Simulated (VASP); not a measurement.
# Te2Pb (Fm-3m) in VASP: single point with PBE

Aim: the single point of Te2Pb with PBE.

Program: VASP 6.6.1. These are calculated values, not measurements. Logs are shortened: lines on timing, memory, paths and dates and some standing lists are left out, and cuts for length are marked.

**1. The cell of the first run**

Symmetry: Fm-3m, No. 225, cubic system. The conventional cell has a = 7.593 Å, b = 7.593 Å, c = 7.593 Å, α = 90.00°, β = 90.00°, γ = 90.00°. Within 4.3 Å of Pb (site symmetry m-3m) lie 8 Te at 3.29 Å. Within 4.3 Å of Te (site symmetry -43m) lie 4 Pb at 3.29 Å and 6 Te at 3.80 Å.

**2. Single point, PBE**

The input, INCAR:

```
SYSTEM = Te2Pb
PREC     = Accurate       ! precision mode
ENCUT    = 500            ! plane-wave cutoff, eV
EDIFF    = 1E-6           ! SCF threshold, eV
ISMEAR   = 1              ! smearing method
SIGMA    = 0.001          ! smearing width, eV
LREAL    = .FALSE.        ! projectors in reciprocal space
LASPH    = .TRUE.         ! aspherical terms in the spheres
NELM     = 120            ! most SCF steps
ALGO     = Normal         ! electronic algorithm
ISIF     = 2              ! what is computed and relaxed
LWAVE    = .FALSE.        ! write WAVECAR
LCHARG   = .FALSE.        ! write CHGCAR
GGA      = PE             ! functional
NBANDS   = 20             ! bands
GGA_COMPAT= .FALSE.
```

The input, KPOINTS:

```
Automatic mesh
0
G
  4 4 4
  0 0 0
```

The input, POSCAR:

```
Te2Pb
1.0
    0.0000000000      3.7966139176      3.7966139176
    3.7966139176      0.0000000000      3.7966139176
    3.7966139176      3.7966139176      0.0000000000
Pb Te
1 2
Direct
    0.0000000000      0.0000000000      0.0000000000
    0.2500000000      0.2500000000      0.2500000000
    0.7500000000      0.7500000000      0.7500000000
```

Potentials or basis: VASP PAW PBE potentials, release 64 (Pb_d, Te).

The run is started by

```sh
$ cat potpaw_PBE.64/Pb_d/POTCAR potpaw_PBE.64/Te/POTCAR > POTCAR
$ mpirun -np 1 vasp_std > vasp.out
```

OUTCAR:

```text
SYSTEM = Te2Pb
   PREC = Accurate
   ENCUT = 500
   EDIFF = 1E-6
   ISMEAR = 1
   LREAL = .FALSE.
   LASPH = .TRUE.
   NELM = 120
   ISIF = 2
   GGA = PE

 ion  position               nearest neighbor table
   1  0.000  0.000  0.000-   3 3.29   3 3.29   3 3.29   2 3.29   3 3.29   2 3.29   2 3.29   2 3.29

   2  0.250  0.250  0.250-   1 3.29   1 3.29   1 3.29   1 3.29
   3  0.750  0.750  0.750-   1 3.29   1 3.29   1 3.29   1 3.29

  LATTYP: Found a face centered cubic cell.
 ALAT       =     7.5932278352

  Lattice vectors:

 A1 = (   0.0000000000,   3.7966139176,   3.7966139176)
 A2 = (   3.7966139176,   0.0000000000,   3.7966139176)
 A3 = (   3.7966139176,   3.7966139176,   0.0000000000)

Analysis of symmetry for initial positions (statically):
=====================================================================
 Subroutine PRICEL returns:
 Original cell was already a primitive cell.

 Routine SETGRP: Setting up the symmetry group for a
 face centered cubic supercell.

 Subroutine GETGRP returns: Found 48 space group operations
 (whereof 48 operations were pure point group operations)
 out of a pool of 48 trial point group operations.

The static configuration has the point symmetry O_h .

Analysis of symmetry for dynamics (positions and initial velocities):
=====================================================================
 Subroutine PRICEL returns:
 Original cell was already a primitive cell.

 Routine SETGRP: Setting up the symmetry group for a
 face centered cubic supercell.

 Subroutine GETGRP returns: Found 48 space group operations
 (whereof 48 operations were pure point group operations)
 out of a pool of 48 trial point group operations.

The dynamic configuration has the point symmetry O_h .

 Subroutine INISYM returns: Found 48 space group operations
 (whereof 48 operations are pure point group operations),
 and found     1 'primitive' translations

----------------------------------------------------------------------------------------

                                     Primitive cell

  volume of cell :     109.4509

  direct lattice vectors                    reciprocal lattice vectors
     0.000000000  3.796613918  3.796613918    -0.131696299  0.131696299  0.131696299
     3.796613918  0.000000000  3.796613918     0.131696299 -0.131696299  0.131696299
     3.796613918  3.796613918  0.000000000     0.131696299  0.131696299 -0.131696299

  length of vectors
     5.369222893  5.369222893  5.369222893     0.228104680  0.228104680  0.228104680

  position of ions in fractional coordinates (direct lattice)
     0.000000000  0.000000000  0.000000000
     0.250000000  0.250000000  0.250000000
     0.750000000  0.750000000  0.750000000

  ion indices of the primitive-cell ions
   primitive index   ion index
                 1           1
                 2           2
                 3           3

----------------------------------------------------------------------------------------

 KPOINTS: Automatic mesh

Automatic generation of k-mesh.
 Grid dimensions read from file:
 generate k-points for:    4    4    4

 Generating k-lattice:

  Cartesian coordinates                     Fractional coordinates (reciprocal lattice)
    -0.032924075  0.032924075  0.032924075     0.250000000  0.000000000  0.000000000
     0.032924075 -0.032924075  0.032924075     0.000000000  0.250000000  0.000000000
     0.032924075  0.032924075 -0.032924075     0.000000000  0.000000000  0.250000000

  Length of vectors
     0.057026170  0.057026170  0.057026170

  Shift w.r.t. Gamma in fractional coordinates (k-lattice)
     0.000000000  0.000000000  0.000000000

 Subroutine IBZKPT returns following result:
 ===========================================

 Found      8 irreducible k-points:

 Following reciprocal coordinates:
            Coordinates               Weight
  0.000000  0.000000  0.000000      1.000000
  0.250000  0.000000  0.000000      8.000000
  0.500000  0.000000  0.000000      4.000000
  0.250000  0.250000  0.000000      6.000000
  0.500000  0.250000  0.000000     24.000000
 -0.250000  0.250000  0.000000     12.000000
  0.500000  0.500000  0.000000      3.000000
 -0.250000  0.500000  0.250000      6.000000
   k-points           NKPTS =      8   k-points in BZ     NKDIM =      8   number of bands    NBANDS=     20
   number of dos      NEDOS =    301   number of ions     NIONS =      3
   total plane-waves  NPLWV =  64000
   dimension x,y,z NGX =    40 NGY =   40 NGZ =   40
   dimension x,y,z NGXF=    80 NGYF=   80 NGZF=   80
   ions per type =               1   2
   NGX,Y,Z   is equivalent  to a cutoff of  12.39, 12.39, 12.39 a.u.
   NGXF,Y,Z  is equivalent  to a cutoff of  24.77, 24.77, 24.77 a.u.
 SYSTEM =  Te2Pb
   PREC   = accura    normal or accurate (medium, high low for compatibility)
   ISTART =      0    job   : 0-new  1-cont  2-samecut
   ICHARG =      2    charge: 1-file 2-atom 10-const
   ISPIN  =      1    spin polarized calculation?
   LNONCOLLINEAR =      F non collinear calculations
   LSORBIT =      F    spin-orbit coupling
   LASPH  =      T    aspherical Exc in radial PAW
   ENCUT  =  500.0 eV  36.75 Ry    6.06 a.u.   9.79  9.79  9.79*2*pi/ulx,y,z
   NELM   =    120;   NELMIN=  2; NELMDL= -5     # of ELM steps
   EDIFF  = 0.1E-05   stopping-criterion for ELM
   LREAL  =      F    real-space projection
   EDIFFG = 0.1E-04   stopping-criterion for IOM
   NSW    =      0    number of steps for IOM
   IBRION =     -1    ionic relax: 0-MD 1-quasi-New 2-CG
   NFREE  =      0    steps in history (QN), initial steepest desc. (CG)
   ISIF   =      2    stress and relaxation
   ISYM   =      2    0-nonsym 1-usesym 2-fastsym
   POTIM  = 0.5000    time-step for ionic-motion
   TEBEG  =    0.0;   TEEND  =   0.0 temperature during run
   PSTRESS=    0.0 pullay stress
   NELECT =      26.0000    total number of electrons
   NUPDOWN=      -1.0000    fix difference up-down
   EMIN   =  10.00;   EMAX   =-10.00  energy-range for DOS
   EFERMI =   0.00;   METHOD = LEGACY
   ISMEAR =     1;   SIGMA  =   0.00  broadening in eV -4-tet -1-fermi 0-gaus
   EFERMI_NEDOS =   21; number of points for ismear=-14 and -15
   IALGO  =     38    algorithm
   IMIX   =      4    mixing-type and parameters
     AMIX     =   0.40;   BMIX     =  1.00
     AMIX_MAG =   1.60;   BMIX_MAG =  1.00
  volume/ion in A,a.u.               =      36.48       246.20
  Fermi-wavevector in a.u.,A,eV,Ry     =   1.013895  1.915983 13.986550  1.027982
  Thomas-Fermi vector in A             =   2.147090
   LORBIT       =      0    0 simple, 1 ext, 2 COOP (PROOUT), +10 PAW based schemes
   GGA     = PE    functional components
   LHFCALC =     F    Hartree Fock is set to
   AEXX    =    0.0000 exact exchange contribution
   IVDW    =     0    specifies the selected vdW correction
   LEPSILON=     F    determine dielectric tensor
   LRPA    =     F    only Hartree local field effects (RPA)
 non-spin polarized calculation
 Methfessel and Paxton  Order N= 1 SIGMA  =   0.00
  energy-cutoff  :      500.00
  volume of cell :      109.45
 maximum number of plane-waves:      2788
   NGX = 19   NGY = 19   NGZ = 19

 number of electron      26.0000005 magnetization

 Free energy of the ion-electron system (eV)
  ---------------------------------------------------
  ext. energy  EPLUGINS =         0.00000000
  ---------------------------------------------------
  free energy    TOTEN  =        -9.59564138 eV

  energy without entropy =       -9.59560844  energy(sigma->0) =       -9.59563040

 E-fermi :   4.7507     XC(G=0):  -8.8334

 val. band max:        4.7505337158   @ k =   0.2500   0.0000   0.0000
 cond. band min:       4.7890544239   @ k =   0.5000   0.2500   0.0000
 fundamental gap:      0.0385207081
 Fermi energy:         4.7506832610

 k-point     1 :       0.0000    0.0000    0.0000
  band No.  band energies     occupation
      1     -11.8322      2.00000
      2     -11.8322      2.00000
      3     -11.8322      2.00000
      4     -11.8045      2.00000
      5     -11.8045      2.00000
      6      -7.3209      2.00000
[... 12 lines left out ...]
     19       9.9196      0.00000
     20      10.3123      0.00000

 k-point     2 :       0.2500    0.0000    0.0000
  band No.  band energies     occupation
      1     -11.8380      2.00000
      2     -11.8299      2.00000
      3     -11.8299      2.00000
      4     -11.8044      2.00000
      5     -11.8044      2.00000
      6      -6.9570      2.00000
[... 12 lines left out ...]
     19      11.1379      0.00000
     20      11.4921      0.00000

 k-point     3 :       0.5000    0.0000    0.0000
  band No.  band energies     occupation
      1     -11.8442      2.00000
      2     -11.8278      2.00000
      3     -11.8278      2.00000
      4     -11.8041      2.00000
      5     -11.8041      2.00000
      6      -6.1092      2.00000
[... 12 lines left out ...]
     19      11.5229      0.00000
     20      11.5229      0.00000

 k-point     4 :       0.2500    0.2500    0.0000
  band No.  band energies     occupation
      1     -11.8424      2.00000
      2     -11.8276      2.00000
      3     -11.8276      2.00000
      4     -11.8057      2.00000
      5     -11.8034      2.00000
      6      -6.8519      2.00000
[... 12 lines left out ...]
     19      11.4002      0.00000
     20      11.9787      0.00000

 k-point     5 :       0.5000    0.2500    0.0000
  band No.  band energies     occupation
      1     -11.8441      2.00000
      2     -11.8297      2.00000
      3     -11.8253      2.00000
      4     -11.8057      2.00000
      5     -11.8033      2.00000
      6      -6.1644      2.00000
[... 12 lines left out ...]
     19      11.7910      0.00000
     20      12.4460      0.00000

 k-point     6 :      -0.2500    0.2500    0.0000
  band No.  band energies     occupation
      1     -11.8383      2.00000
      2     -11.8333      2.00000
      3     -11.8273      2.00000
      4     -11.8046      2.00000
      5     -11.8043      2.00000
      6      -6.4060      2.00000
[... 12 lines left out ...]
     19      11.8700      0.00000
     20      12.8980      0.00000

 k-point     7 :       0.5000    0.5000    0.0000
  band No.  band energies     occupation
      1     -11.8527      2.00000
      2     -11.8230      2.00000
      3     -11.8230      2.00000
      4     -11.8070      2.00000
      5     -11.8023      2.00000
      6      -6.0983      2.00000
[... 12 lines left out ...]
     19      11.0770      0.00000
     20      12.2225      0.00000

 k-point     8 :      -0.2500    0.5000    0.2500
  band No.  band energies     occupation
      1     -11.8381      2.00000
      2     -11.8381      2.00000
      3     -11.8230      2.00000
      4     -11.8058      2.00000
      5     -11.8035      2.00000
      6      -5.7251      2.00000
[... 12 lines left out ...]
     19      12.2806      0.00000
     20      12.2814      0.00000

------------------------ aborting loop because EDIFF is reached ----------------------------------------

  FORCE on cell =-STRESS in cart. coord.  units (eV):
  Direction    XX          YY          ZZ          XY          YZ          ZX
  --------------------------------------------------------------------------------------
  -------------------------------------------------------------------------------------
  Total        0.2891052      0.2891052      0.2891052      0.0000000      0.0000000     -0.0000000
  in kB        4.2320152      4.2320152      4.2320152      0.0000000      0.0000000     -0.0000000
  external PRESSURE =       4.2320152 kB  Pullay stress =       0.0000000 kB

 VOLUME and BASIS-vectors are now :
 -----------------------------------------------------------------------------
  energy-cutoff  :      500.00
  volume of cell :      109.45
      direct lattice vectors                 reciprocal lattice vectors
     0.000000000  3.796613918  3.796613918    -0.131696299  0.131696299  0.131696299
     3.796613918  0.000000000  3.796613918     0.131696299 -0.131696299  0.131696299
     3.796613918  3.796613918  0.000000000     0.131696299  0.131696299 -0.131696299

 POSITION                                       TOTAL-FORCE (eV/Angst)
 -----------------------------------------------------------------------------------
      0.00000      0.00000      0.00000        -0.000000     -0.000000     -0.000000
      1.89831      1.89831      1.89831         0.000000      0.000000      0.000000
      5.69492      5.69492      5.69492         0.000000     -0.000000     -0.000000
 -----------------------------------------------------------------------------------
    total drift:                               -0.000000      0.000000      0.000000

  FREE ENERGIE OF THE ION-ELECTRON SYSTEM (eV)
  ---------------------------------------------------
  free  energy   TOTEN  =        -9.5956413794 eV

  energy  without entropy=       -9.5956084396  energy(sigma->0) =       -9.59563040
```

It took 21 s on 1 thread of Intel Xeon (Emerald Rapids), shared host; peak memory 0.24 GiB.

Results:

```yaml
Free_energy: -9.5956 eV
Pressure: 0.4 GPa
Band_gap_on_the_k_mesh: zero (bands 13 and 14 overlap by 1.85 eV)
```

Caveat: the structure was generated, so it needn't be the stable form of Te2Pb; spin-orbit coupling is left out, which moves the levels of the heavy elements.

The gap in the log of VASP goes by the Fermi energy; the results here count the filled bands.